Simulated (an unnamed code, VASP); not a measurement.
## SiB4Mo: VASP beside the unnamed code

File INCAR:

```
SYSTEM = SiB4Mo
  PREC = Accurate
  ENCUT = 600
  EDIFF = 1E-6
  ISMEAR = 0
  SIGMA = 0.1
  LREAL = .False.
  LASPH = .True.
  NELM = 100
  ALGO = Fast
  ISIF = 3
  LWAVE = .False.
  LCHARG = .False.
  GGA = PE
  IBRION = 2
  NSW = 100
  EDIFFG = -0.01
```

The input KPOINTS:

```
regular mesh
0
Gamma
  10 10 12
  0 0 0
```

The input POSCAR:

```
SiB4Mo
1.0
    2.7564006878     -3.5596769285      0.0000000000
    2.7564006878      3.5596769285      0.0000000000
    0.0000000000      0.0000000000      3.1580429331
Si B Mo
1 4 1
Direct
    0.0000000000      0.0000000000      0.5000000000
    0.9679914049      0.3185335601      0.0000000000
    0.0320085951      0.6814664399      0.0000000000
    0.3185335601      0.9679914049      0.0000000000
    0.6814664399      0.0320085951      0.0000000000
    0.5000000000      0.5000000000      0.0000000000
```

Input for the unnamed code:

```yaml
crystal:
  lattice:
    - [2.7564006878, -3.5596769285, 0.0]
    - [2.7564006878, 3.5596769285, 0.0]
    - [0.0, 0.0, 3.1580429331]
  atoms:
    - { symbol: Si, position: [0.0, 0.0, 0.5] }
    - { symbol: B, position: [0.9679914049, 0.3185335601, 0.0] }
    - { symbol: B, position: [0.0320085951, 0.6814664399, 0.0] }
    - { symbol: B, position: [0.3185335601, 0.9679914049, 0.0] }
    - { symbol: B, position: [0.6814664399, 0.0320085951, 0.0] }
    - { symbol: Mo, position: [0.5, 0.5, 0.0] }
basis:
  ecutwfc: 420
kpoints:
  mp_grid: { grid: [10, 10, 12] }
hamiltonian:
  xc: pbe
scf:
  occupations: { method: gaussian, width: 0.1 }
output:
  forces: true
  stress: true
  eigenvalues: true
  write_density: true
  write_potential: true
  elf: true
  volumetric_format: npy
relax:
  adjacent_minimum: "off"
  f_tol: 0.01
  max_steps: 80
  cell: { stress_tol: 0.05 }
```

Alike in both runs: task relaxation of cell and atoms; functional PBE; k mesh 10 × 10 × 12; occupations gaussian, width 0.1 eV; no spin polarisation.

```csv
,VASP,unnamed code
version,VASP 6.6.1,unnamed code
potentials or method,"VASP PAW PBE potentials, release 64 (Si, B, Mo_sv)","scalar-relativistic, plane waves, PAW"
plane-wave cutoff (eV),600,420
valence electrons in the cell,30,30
```

VASP gave:

```
gap on the k mesh at the Fermi level, each at its own relaxed structure (eV)  : none
relaxed volume (Å³/atom)                                                      : 10.33
relaxed length of the cell vector where the two differ most in proportion (Å) : 3.148
```

Problem. Which values does the unnamed code return?

Solution. gap on the k mesh at the Fermi level, each at its own relaxed structure (eV): none; relaxed volume (Å³/atom): 10.33; relaxed length of the cell vector where the two differ most in proportion (Å): 3.149.

A gap of «none» marks a metal or a gap that the smearing closes.

Cost of the runs:

|  | VASP | unnamed code |
| --- | --- | --- |
| wall time | not given | 131 s |
| run on | 1 core | 1 thread |
| processor | virtual AMD Turin | Arm Neoverse V1 |
| launch command | `mpirun -np 1 vasp_std > vasp.out` | `dft run input.yaml --threads 1 --pin off --max-ram 2560MiB --backend cpu --events-out ev --progress --plain --runs-dir out` |

Each run was timed once on a shared host, so it is rough. The unnamed code's time covers its whole relaxation, of 7 steps. The unnamed code was a development build.
